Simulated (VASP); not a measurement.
# Be2ZnTe5 (F-43m) in VASP: notebook

Runs on Be2ZnTe5. Level: PBE. Tasks: single point.

All numbers are computed with VASP 6.6.1; they aren't measurements. Logs are shortened: lines on timing, memory, paths and dates and some standing lists are left out, and cuts for length are marked.

## Step 1: The cell of the first run

The structure is cubic, space group F-43m (No. 216). Conventional cell: a = 11.088 Å, b = 11.088 Å, c = 11.088 Å, α = 90.00°, β = 90.00°, γ = 90.00°. Within 3.0 Å of Be (site symmetry -43m) lie 4 Te at 2.28 Å. Within 3.3 Å of Zn (site symmetry -43m) lie 4 Te at 2.52 Å. Within 3.0 Å of Te (site symmetry 3m) lie 1 Be at 2.28 Å and 1 Zn at 2.52 Å.

The cell was generated, and may not be a known phase.

## Step 2: Single point, PBE

The input, INCAR:

```
SYSTEM = Be2ZnTe5
ALGO = Normal
EDIFF = 1E-6
ENCUT = 600
GGA = PE
GGA_COMPAT = .False.
ISIF = 2
ISMEAR = 0
LASPH = .True.
LCHARG = .False.
LREAL = .False.
LWAVE = .False.
NBANDS = 33
NELM = 120
PREC = Accurate
SIGMA = 0.2
```

The input, KPOINTS:

```
k-points
0
Gamma
  3 3 3
  0 0 0
```

The input, POSCAR:

```
Be2ZnTe5
1.0
    0.0000000000      5.5438499169      5.5438499169
    5.5438499169      0.0000000000      5.5438499169
    5.5438499169      5.5438499169      0.0000000000
Be Zn Te
2 1 5
Direct
    0.0000000000      0.0000000000      0.0000000000
    0.5000000000      0.5000000000      0.5000000000
    0.7500000000      0.7500000000      0.7500000000
    0.6188033948      0.6188033948      0.6188033948
    0.6188033948      0.6188033948      0.1435898155
    0.6188033948      0.1435898155      0.6188033948
    0.1435898155      0.6188033948      0.6188033948
    0.2500000000      0.2500000000      0.2500000000
```

Potentials or basis: VASP PAW PBE potentials, release 64 (Be, Zn, Te).

Launch:

```bash
$ cat potpaw_PBE.64/Be/POTCAR potpaw_PBE.64/Zn/POTCAR potpaw_PBE.64/Te/POTCAR > POTCAR
$ mpirun -np 1 vasp_std > vasp.out
```

OUTCAR:

```text
SYSTEM = Be2ZnTe5
   EDIFF = 1E-6
   ENCUT = 600
   GGA = PE
   ISIF = 2
   ISMEAR = 0
   LASPH = .True.
   LREAL = .False.
   NELM = 120
   PREC = Accurate

 ion  position               nearest neighbor table
   1  0.000  0.000  0.000-
   2  0.500  0.500  0.500-   4 2.28   5 2.28   6 2.28   7 2.28
   3  0.750  0.750  0.750-   5 2.52   6 2.52   7 2.52   4 2.52
   4  0.619  0.619  0.619-   2 2.28   3 2.52
   5  0.619  0.619  0.144-   2 2.28   3 2.52
   6  0.619  0.144  0.619-   2 2.28   3 2.52
   7  0.144  0.619  0.619-   2 2.28   3 2.52
   8  0.250  0.250  0.250-

  LATTYP: Found a face centered cubic cell.
 ALAT       =    11.0876998338

  Lattice vectors:

 A1 = (   0.0000000000,   5.5438499169,   5.5438499169)
 A2 = (   5.5438499169,   0.0000000000,   5.5438499169)
 A3 = (   5.5438499169,   5.5438499169,   0.0000000000)

Analysis of symmetry for initial positions (statically):
=====================================================================
 Subroutine PRICEL returns:
 Original cell was already a primitive cell.

 Routine SETGRP: Setting up the symmetry group for a
 face centered cubic supercell.

 Subroutine GETGRP returns: Found 24 space group operations
 (whereof 24 operations were pure point group operations)
 out of a pool of 48 trial point group operations.

The static configuration has the point symmetry T_d .

Analysis of symmetry for dynamics (positions and initial velocities):
=====================================================================
 Subroutine PRICEL returns:
 Original cell was already a primitive cell.

 Routine SETGRP: Setting up the symmetry group for a
 face centered cubic supercell.

 Subroutine GETGRP returns: Found 24 space group operations
 (whereof 24 operations were pure point group operations)
 out of a pool of 48 trial point group operations.

The dynamic configuration has the point symmetry T_d .

 Subroutine INISYM returns: Found 24 space group operations
 (whereof 24 operations are pure point group operations),
 and found     1 'primitive' translations

----------------------------------------------------------------------------------------

                                     Primitive cell

  volume of cell :     340.7724

  direct lattice vectors                    reciprocal lattice vectors
     0.000000000  5.543849917  5.543849917    -0.090190032  0.090190032  0.090190032
     5.543849917  0.000000000  5.543849917     0.090190032 -0.090190032  0.090190032
     5.543849917  5.543849917  0.000000000     0.090190032  0.090190032 -0.090190032

  length of vectors
     7.840187740  7.840187740  7.840187740     0.156213717  0.156213717  0.156213717

  position of ions in fractional coordinates (direct lattice)
     0.000000000  0.000000000  0.000000000
     0.500000000  0.500000000  0.500000000
     0.750000000  0.750000000  0.750000000
     0.618803395  0.618803395  0.618803395
     0.618803395  0.618803395  0.143589816
     0.618803395  0.143589816  0.618803395
     0.143589816  0.618803395  0.618803395
     0.250000000  0.250000000  0.250000000

  ion indices of the primitive-cell ions
   primitive index   ion index
                 1           1
                 2           2
                 3           3
                 4           4
                 5           5
                 6           6
                 7           7
                 8           8

----------------------------------------------------------------------------------------

 KPOINTS: k-points

Automatic generation of k-mesh.
 Grid dimensions read from file:
 generate k-points for:    3    3    3

 Generating k-lattice:

  Cartesian coordinates                     Fractional coordinates (reciprocal lattice)
    -0.030063344  0.030063344  0.030063344     0.333333333  0.000000000  0.000000000
     0.030063344 -0.030063344  0.030063344     0.000000000  0.333333333  0.000000000
     0.030063344  0.030063344 -0.030063344     0.000000000  0.000000000  0.333333333

  Length of vectors
     0.052071239  0.052071239  0.052071239

  Shift w.r.t. Gamma in fractional coordinates (k-lattice)
     0.000000000  0.000000000  0.000000000

 Subroutine IBZKPT returns following result:
 ===========================================

 Found      4 irreducible k-points:

 Following reciprocal coordinates:
            Coordinates               Weight
  0.000000  0.000000  0.000000      1.000000
  0.333333  0.000000  0.000000      8.000000
  0.333333  0.333333  0.000000      6.000000
 -0.333333  0.333333  0.000000     12.000000
   k-points           NKPTS =      4   k-points in BZ     NKDIM =      4   number of bands    NBANDS=     33
   number of dos      NEDOS =    301   number of ions     NIONS =      8
   total plane-waves  NPLWV = 262144
   dimension x,y,z NGX =    64 NGY =   64 NGZ =   64
   dimension x,y,z NGXF=   128 NGYF=  128 NGZF=  128
   ions per type =               2   1   5
   NGX,Y,Z   is equivalent  to a cutoff of  13.57, 13.57, 13.57 a.u.
   NGXF,Y,Z  is equivalent  to a cutoff of  27.14, 27.14, 27.14 a.u.
 SYSTEM =  Be2ZnTe5
   PREC   = accura    normal or accurate (medium, high low for compatibility)
   ISTART =      0    job   : 0-new  1-cont  2-samecut
   ICHARG =      2    charge: 1-file 2-atom 10-const
   ISPIN  =      1    spin polarized calculation?
   LNONCOLLINEAR =      F non collinear calculations
   LSORBIT =      F    spin-orbit coupling
   LASPH  =      T    aspherical Exc in radial PAW
   ENCUT  =  600.0 eV  44.10 Ry    6.64 a.u.  15.66 15.66 15.66*2*pi/ulx,y,z
   NELM   =    120;   NELMIN=  2; NELMDL= -5     # of ELM steps
   EDIFF  = 0.1E-05   stopping-criterion for ELM
   LREAL  =      F    real-space projection
   EDIFFG = 0.1E-04   stopping-criterion for IOM
   NSW    =      0    number of steps for IOM
   IBRION =     -1    ionic relax: 0-MD 1-quasi-New 2-CG
   NFREE  =      0    steps in history (QN), initial steepest desc. (CG)
   ISIF   =      2    stress and relaxation
   ISYM   =      2    0-nonsym 1-usesym 2-fastsym
   POTIM  = 0.5000    time-step for ionic-motion
   TEBEG  =    0.0;   TEEND  =   0.0 temperature during run
   PSTRESS=    0.0 pullay stress
   NELECT =      46.0000    total number of electrons
   NUPDOWN=      -1.0000    fix difference up-down
   EMIN   =  10.00;   EMAX   =-10.00  energy-range for DOS
   EFERMI =   0.00;   METHOD = LEGACY
   ISMEAR =     0;   SIGMA  =   0.20  broadening in eV -4-tet -1-fermi 0-gaus
   EFERMI_NEDOS =   21; number of points for ismear=-14 and -15
   IALGO  =     38    algorithm
   IMIX   =      4    mixing-type and parameters
     AMIX     =   0.40;   BMIX     =  1.00
     AMIX_MAG =   1.60;   BMIX_MAG =  1.00
  volume/ion in A,a.u.               =      42.60       287.46
  Fermi-wavevector in a.u.,A,eV,Ry     =   0.839794  1.586980  9.595557  0.705254
  Thomas-Fermi vector in A             =   1.954070
   LORBIT       =      0    0 simple, 1 ext, 2 COOP (PROOUT), +10 PAW based schemes
   GGA     = PE    functional components
   LHFCALC =     F    Hartree Fock is set to
   AEXX    =    0.0000 exact exchange contribution
   IVDW    =     0    specifies the selected vdW correction
   LEPSILON=     F    determine dielectric tensor
   LRPA    =     F    only Hartree local field effects (RPA)
 non-spin polarized calculation
 Gauss-broadening in eV      SIGMA  =   0.20
  energy-cutoff  :      600.00
  volume of cell :      340.77
 maximum number of plane-waves:     11394
 NGX is ok and might be reduce to    64

 number of electron      46.0000004 magnetization

 Free energy of the ion-electron system (eV)
  ---------------------------------------------------
  ext. energy  EPLUGINS =         0.00000000
  ---------------------------------------------------
  free energy    TOTEN  =       -15.93376284 eV

  energy without entropy =      -15.56765335  energy(sigma->0) =      -15.75070810

 E-fermi :   0.8258     XC(G=0):  -7.1506

 val. band max:        0.8069477085   @ k =  -0.3333   0.3333   0.0000
 cond. band min:       0.9232088752   @ k =  -0.3333   0.3333   0.0000
 fundamental gap:      0.1162611668
 Fermi energy:         0.8258286509

 k-point     1 :       0.0000    0.0000    0.0000
  band No.  band energies     occupation
      1     -10.7478      2.00000
      2      -9.5383      2.00000
      3      -9.5383      2.00000
      4      -9.5383      2.00000
      5      -8.6117      2.00000
      6      -6.4499      2.00000
      7      -6.4499      2.00000
      8      -6.4329      2.00000
      9      -6.4329      2.00000
     10      -6.4329      2.00000
     11      -5.5706      2.00000
     12      -2.5719      2.00000
     13      -2.5719      2.00000
     14      -2.5719      2.00000
     15      -0.6931      2.00000
     16      -0.6931      2.00000
     17       0.1328      2.00000
     18       0.1731      2.00000
     19       0.1731      2.00000
     20       0.1731      2.00000
     21       0.9340      0.44425
     22       0.9340      0.44425
     23       0.9340      0.44425
     24       1.1868      0.01069
     25       1.1868      0.01069
     26       1.1868      0.01069
     27       2.1674      0.00000
     28       3.7661      0.00000
     29       3.7661      0.00000
     30       3.7661      0.00000
     31       4.7477      0.00000
     32       4.7477      0.00000
     33       4.7477      0.00000

 k-point     2 :       0.3333    0.0000    0.0000
  band No.  band energies     occupation
      1     -10.6035      2.00000
      2      -9.7958      2.00000
      3      -9.5418      2.00000
      4      -9.5418      2.00000
      5      -8.6191      2.00000
      6      -6.5567      2.00000
      7      -6.4518      2.00000
      8      -6.4518      2.00000
      9      -6.4376      2.00000
     10      -6.4376      2.00000
     11      -4.9412      2.00000
     12      -2.6674      2.00000
     13      -2.3638      2.00000
     14      -2.3638      2.00000
     15      -0.7831      2.00000
     16      -0.6804      2.00000
     17      -0.6804      2.00000
     18      -0.0755      2.00000
     19      -0.0755      2.00000
     20       0.1148      2.00000
     21       0.7751      1.28006
     22       0.7927      1.18534
     23       0.7927      1.18534
     24       0.9892      0.24794
     25       0.9892      0.24794
     26       1.1927      0.00947
     27       2.9559      0.00000
     28       3.6708      0.00000
     29       3.9530      0.00000
     30       3.9530      0.00000
     31       5.2782      0.00000
     32       5.2782      0.00000
     33       5.5050      0.00000

 k-point     3 :       0.3333    0.3333    0.0000
  band No.  band energies     occupation
      1     -10.5363      2.00000
      2      -9.8913      2.00000
      3      -9.5459      2.00000
      4      -9.5459      2.00000
      5      -8.6237      2.00000
      6      -6.5767      2.00000
      7      -6.4501      2.00000
      8      -6.4485      2.00000
      9      -6.4471      2.00000
     10      -6.4471      2.00000
     11      -4.6557      2.00000
     12      -3.0463      2.00000
     13      -2.1312      2.00000
     14      -2.1312      2.00000
     15      -1.0156      2.00000
     16      -0.5682      2.00000
     17      -0.4285      2.00000
     18      -0.4285      2.00000
     19      -0.3812      2.00000
     20       0.3379      1.99944
     21       0.6242      1.84598
     22       0.7381      1.46489
     23       0.7381      1.46489
     24       0.7998      1.14600
     25       1.0363      0.13672
     26       1.0363      0.13672
     27       3.2952      0.00000
     28       3.8786      0.00000
     29       3.8786      0.00000
     30       3.9742      0.00000
     31       4.8774      0.00000
     32       6.0389      0.00000
     33       6.0389      0.00000

 k-point     4 :      -0.3333    0.3333    0.0000
  band No.  band energies     occupation
      1     -10.4386      2.00000
      2     -10.0207      2.00000
      3      -9.5527      2.00000
      4      -9.5456      2.00000
      5      -8.6240      2.00000
      6      -6.5963      2.00000
      7      -6.4584      2.00000
      8      -6.4538      2.00000
      9      -6.4438      2.00000
     10      -6.4419      2.00000
     11      -4.3202      2.00000
     12      -3.2630      2.00000
     13      -2.0847      2.00000
     14      -1.9546      2.00000
     15      -1.2180      2.00000
     16      -0.8665      2.00000
     17      -0.5190      2.00000
     18      -0.2177      2.00000
     19       0.0834      2.00000
     20       0.1369      2.00000
     21       0.4060      1.99701
     22       0.4838      1.98442
     23       0.6473      1.79308
     24       0.8069      1.10621
     25       0.9232      0.49109
     26       1.0312      0.14642
     27       3.4774      0.00000
     28       3.9323      0.00000
     29       4.0168      0.00000
     30       4.1326      0.00000
     31       5.3905      0.00000
     32       6.0121      0.00000
     33       6.2188      0.00000

------------------------ aborting loop because EDIFF is reached ----------------------------------------

  FORCE on cell =-STRESS in cart. coord.  units (eV):
  Direction    XX          YY          ZZ          XY          YZ          ZX
  --------------------------------------------------------------------------------------
  -------------------------------------------------------------------------------------
  Total        1.1350194      1.1350194      1.1350194      0.0000000      0.0000000      0.0000000
  in kB        5.3364135      5.3364135      5.3364135      0.0000000      0.0000000      0.0000000
  external PRESSURE =       5.3364135 kB  Pullay stress =       0.0000000 kB

 VOLUME and BASIS-vectors are now :
 -----------------------------------------------------------------------------
  energy-cutoff  :      600.00
  volume of cell :      340.77
      direct lattice vectors                 reciprocal lattice vectors
     0.000000000  5.543849917  5.543849917    -0.090190032  0.090190032  0.090190032
     5.543849917  0.000000000  5.543849917     0.090190032 -0.090190032  0.090190032
     5.543849917  5.543849917  0.000000000     0.090190032  0.090190032 -0.090190032

 POSITION                                       TOTAL-FORCE (eV/Angst)
 -----------------------------------------------------------------------------------
      0.00000      0.00000      0.00000         0.000000      0.000000      0.000000
      5.54385      5.54385      5.54385         0.000000      0.000000      0.000000
      8.31577      8.31577      8.31577         0.000000      0.000000      0.000000
      6.86111      6.86111      6.86111         0.006537      0.006537      0.006537
      4.22659      4.22659      6.86111        -0.006537     -0.006537      0.006537
      4.22659      6.86111      4.22659        -0.006537      0.006537     -0.006537
      6.86111      4.22659      4.22659         0.006537     -0.006537     -0.006537
      2.77192      2.77192      2.77192         0.000000      0.000000      0.000000
 -----------------------------------------------------------------------------------
    total drift:                                0.000000      0.000000      0.000000

  FREE ENERGIE OF THE ION-ELECTRON SYSTEM (eV)
  ---------------------------------------------------
  free  energy   TOTEN  =       -15.9337628430 eV

  energy  without entropy=      -15.5676533496  energy(sigma->0) =      -15.75070810
```

Run time: 1.9 min. Hardware: 1 thread of Intel Xeon (Emerald Rapids), shared host; peak memory 0.59 GiB.

What came out:

```yaml
Free_energy: -15.9338 eV
Pressure: 0.5 GPa
Largest_force: 0.011 eV/Å
Band_gap_on_the_k_mesh: zero (bands 23 and 24 overlap by 0.13 eV)
```

Forces in eV/Å, atoms in the order of the input:
```
Be   0.000  0.000  0.000
Be   0.000  0.000  0.000
Zn   0.000  0.000  0.000
Te   0.007  0.007  0.007
Te  -0.007 -0.007  0.007
Te  -0.007  0.007 -0.007
Te   0.007 -0.007 -0.007
Te   0.000  0.000  0.000
```

Caveat: semilocal functionals underestimate gaps, and a narrow one can read as zero; spin-orbit coupling is left out, which moves the levels of the heavy elements.

## Step 3: Single point, PBE

This run uses another cell than the first one, of 43.88 Å³/atom.

The input, INCAR:

```
  ALGO = Normal
  EDIFF = 1E-6
  ENCUT = 600
  GGA = PE
  GGA_COMPAT = F
  ISIF = 2
  ISMEAR = 0
  LASPH = T
  LCHARG = F
  LREAL = F
  LWAVE = F
  NBANDS = 33
  NELM = 120
  PREC = Accurate
  SIGMA = 0.2
```

The input, KPOINTS:

```
k-points
0
Gamma
  3 3 3
```

The input, POSCAR:

```
Be2ZnTe5
1.0
    0.0000000000      5.5988974494      5.5988974494
    5.5988974494      0.0000000000      5.5988974494
    5.5988974494      5.5988974494      0.0000000000
Be Zn Te
2 1 5
Direct
    0.2500000000      0.2500000000      0.2500000000
    0.7500000000      0.7500000000      0.7500000000
    0.5000000000      0.5000000000      0.5000000000
    0.6313222718      0.6313222718      0.6313222718
    0.6313222718      0.6313222718      0.1060331847
    0.6313222718      0.1060331847      0.6313222718
    0.1060331847      0.6313222718      0.6313222718
    0.0000000000      0.0000000000      0.0000000000
```

Potentials or basis: VASP PAW PBE potentials, release 64 (Be, Zn, Te).

Launch:

```bash
$ cat potpaw_PBE.64/Be/POTCAR potpaw_PBE.64/Zn/POTCAR potpaw_PBE.64/Te/POTCAR > POTCAR
$ mpirun -np 1 vasp_std > vasp.out
```

Run time: 2 min. Hardware: 1 thread of Intel Xeon 8481C, shared host; peak memory 0.59 GiB.

Results (log left out):

```yaml
Free_energy: -15.9500 eV
Pressure: 0.0 GPa
Largest_force: 0.026 eV/Å
Band_gap_on_the_k_mesh: zero (bands 23 and 24 overlap by 0.13 eV)
```

Forces on the atoms (eV/Å):
```
Be   0.000  0.000  0.000
Be   0.000  0.000  0.000
Zn   0.000  0.000  0.000
Te  -0.015 -0.015 -0.015
Te   0.015  0.015 -0.015
Te   0.015 -0.015  0.015
Te  -0.015  0.015  0.015
Te   0.000  0.000  0.000
```

Levels at points of the mesh, in eV from the Fermi level:
```tsv
k point	band 21	band 22	band 23	band 24	band 25	band 26
(0.00, 0.00, 0.00)	0.10	0.10	0.10	0.35	0.35	0.35
```

Caveat: semilocal functionals underestimate gaps, and a narrow one can read as zero; spin-orbit coupling is left out, which moves the levels of the heavy elements.

The gap in the log of VASP goes by the Fermi energy; the results here count the filled bands.